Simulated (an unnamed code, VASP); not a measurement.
One calculation of SnO2, two programs

The input INCAR:

```
ALGO     = Normal         # electronic algorithm
EDIFF    = 1E-6           # SCF threshold, eV
ENCUT    = 520            # plane-wave cutoff, eV
GGA      = PE             # functional
ISIF     = 2              # what is computed and relaxed
ISMEAR   = 0              # smearing method
LASPH    = True           # aspherical terms in the spheres
LCHARG   = False          # write CHGCAR
LREAL    = False          # projectors in reciprocal space
LWAVE    = False          # write WAVECAR
NBANDS   = 35             # bands
NELM     = 60             # most SCF steps
PREC     = Accurate       # precision mode
SIGMA    = 0.05           # smearing width, eV
```

The input KPOINTS:

```
k-points
0
Gamma
  6 6 8
```

File POSCAR:

```
SnO2
1.0
    4.9639256357      0.0000000000      0.0000000000
    0.0000000000      4.9639396849      0.0000000000
    0.0000000000      0.0000000000      3.0627421172
Sn O
2 4
Direct
    0.5000000000      0.5000000000      0.5000000000
    0.0000000000      0.0000000000      0.0000000000
    0.2919258790      0.2919837714      0.0000000000
    0.7919258790      0.2080162286      0.5000000000
    0.2080741210      0.7919837714      0.5000000000
    0.7080741210      0.7080162286      0.0000000000
```

Input for the unnamed code:

```yaml
crystal:
  lattice:
    - [4.9639256357, 0.0, 0.0]
    - [0.0, 4.9639396849, 0.0]
    - [0.0, 0.0, 3.0627421172]
  atoms:
    - { symbol: Sn, position: [0.5, 0.5, 0.5] }
    - { symbol: Sn, position: [0.0, 0.0, 0.0] }
    - { symbol: O, position: [0.291925879, 0.2919837714, 0.0] }
    - { symbol: O, position: [0.791925879, 0.2080162286, 0.5] }
    - { symbol: O, position: [0.208074121, 0.7919837714, 0.5] }
    - { symbol: O, position: [0.708074121, 0.7080162286, 0.0] }
basis:
  ecutwfc: 520.0
kpoints:
  mp_grid: { grid: [6, 6, 8] }
hamiltonian:
  xc: pbe
  pseudopotentials: { kind: paw, paw: { folder: soft_1 } }
scf:
  occupations: { method: gaussian, width: 0.05 }
output:
  forces: true
  stress: true
  eigenvalues: true
  write_density: true
  write_potential: true
  elf: true
  volumetric_format: npy
```

Alike in both runs: task single point; functional PBE; k mesh 6 × 6 × 8; occupations gaussian, width 0.05 eV; no spin polarisation.

```csv
,VASP,unnamed code
version,VASP 6.6.1,unnamed code
potentials or method,"VASP PAW PBE potentials, release 64 (Sn_d, O)","scalar-relativistic, plane waves, PAW"
plane-wave cutoff (eV),520,520
valence electrons in the cell,52,52
```

VASP gave:

| Item | Value |
| --- | --- |
| gap on the k mesh at the Fermi level (eV) | 0.35 |
| least direct gap on the mesh (eV) | 0.35 |
| pressure (GPa) | 0.9 |
| traceless stress, the component that is largest in VASP (GPa) | 11.03 |
| rms of the force components (eV/Å) | 0.773 |

**Question.** What did the unnamed code give for the same quantities?

**Answer.** gap on the k mesh at the Fermi level (eV): 0.36; least direct gap on the mesh (eV): 0.36; pressure (GPa): 0.3; traceless stress, the component that is largest in VASP (GPa): 10.98; rms of the force components (eV/Å): 0.777.

Atom by atom the forces differ by 0.004 eV/Å (rms over components).

Time and hardware:

- unnamed code: 3.5 s of wall time on 2 threads of an AMD EPYC 9R45 (Zen 5), started by `dft run input.yaml --threads 2 --pin off --max-ram 4096MiB --backend cpu --events-out ev --progress --plain --runs-dir out`.

Each time is that of a single run on a host shared with other jobs, which can slow it. A run may also have computed things that aren't shown. The unnamed code was a development build.
